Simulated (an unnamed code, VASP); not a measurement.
## One calculation of MnO, two programs

File INCAR:

```
SYSTEM = MnO
PREC = Accurate
ENCUT = 600
EDIFF = 1E-6
ISMEAR = -4
SIGMA = 0.1
LREAL = .FALSE.
LASPH = .TRUE.
NELM = 200
ALGO = Normal
ISIF = 2
LWAVE = .FALSE.
LCHARG = .FALSE.
ISPIN = 2
MAGMOM = 3.9 0
LORBIT = 11
LMAXMIX = 4
GGA = PE
NBANDS = 20
GGA_COMPAT = .FALSE.
```

File KPOINTS:

```
regular mesh
0
G
  7 7 7
  0 0 0
```

File POSCAR:

```
MnO
1.0
    0.0000000000      2.3809300700      2.3809300700
    2.3809300700      0.0000000000      2.3809300700
    2.3809300700      2.3809300700      0.0000000000
Mn O
1 1
Direct
    0.0000000000      0.0000000000      0.0000000000
    0.2500000000      0.2500000000      0.2500000000
```

Input for the unnamed code:

```yaml
crystal:
  lattice:
    - [0.0, 2.38093007, 2.38093007]
    - [2.38093007, 0.0, 2.38093007]
    - [2.38093007, 2.38093007, 0.0]
  atoms:
    - { symbol: Mn, position: [0.0, 0.0, 0.0], spin: 3.9 }
    - { symbol: O, position: [0.25, 0.25, 0.25] }
kpoints:
  mp_grid: { grid: [7, 7, 7], shift: [0, 0, 0] }
magnetization:
  spin_polarized: true
scf:
  occupations: { method: tetrahedron_uncorrected }
  initial_density: { chi_scale: 0.1 }
  mixing: { algorithm: anderson, beta: 0.1 }
hamiltonian:
  pseudopotentials: { kind: paw }
  xc: pbe
basis:
  ecutwfc: 420
output:
  forces: true
  stress: true
  eigenvalues: true
```

Alike in both runs: task single point; functional PBE; k mesh 7 × 7 × 7; collinear spin.

|  | VASP | unnamed code |
| --- | --- | --- |
| version | VASP 6.6.1 | unnamed code |
| potentials or method | VASP PAW PBE potentials, release 64 (Mn_pv, O), cutoff 600 eV | PAW plane waves |
| occupations | tetrahedron | tetrahedron-uncorrected |
| valence electrons in the cell | 19 | 21 |

```csv
,VASP,unnamed code,unnamed code less VASP
gap on the k mesh at the Fermi level (eV),none,none,-
pressure (GPa),3.3,3.0,-0.25
net moment per atom (μB),2.50,2.50,0.000
size of the moment on the site where the two differ most (μB),4.42,3.96,-0.463
```

Site moments also hang on the region over which each program counts them. A gap of «none» marks a metal or a gap that the smearing closes. VASP's potentials hold 19 valence electrons a cell and the unnamed code's 21, so a difference there can come from the potentials and not from the codes. The unnamed code's warnings: band table not solved further, stability check not made.

Time and hardware:

- unnamed code: 4.4 s of wall time on 1 thread of an Arm Neoverse V2, started by `dft run input.yaml --threads 1 --pin off --max-ram 2560MiB --backend cpu --events-out ev --progress --plain --runs-dir out`.

Each run was timed once on a host shared with other jobs, which can slow it. A run may also have computed things that aren't shown. The unnamed code was a development build. These times show the scale of the cost.
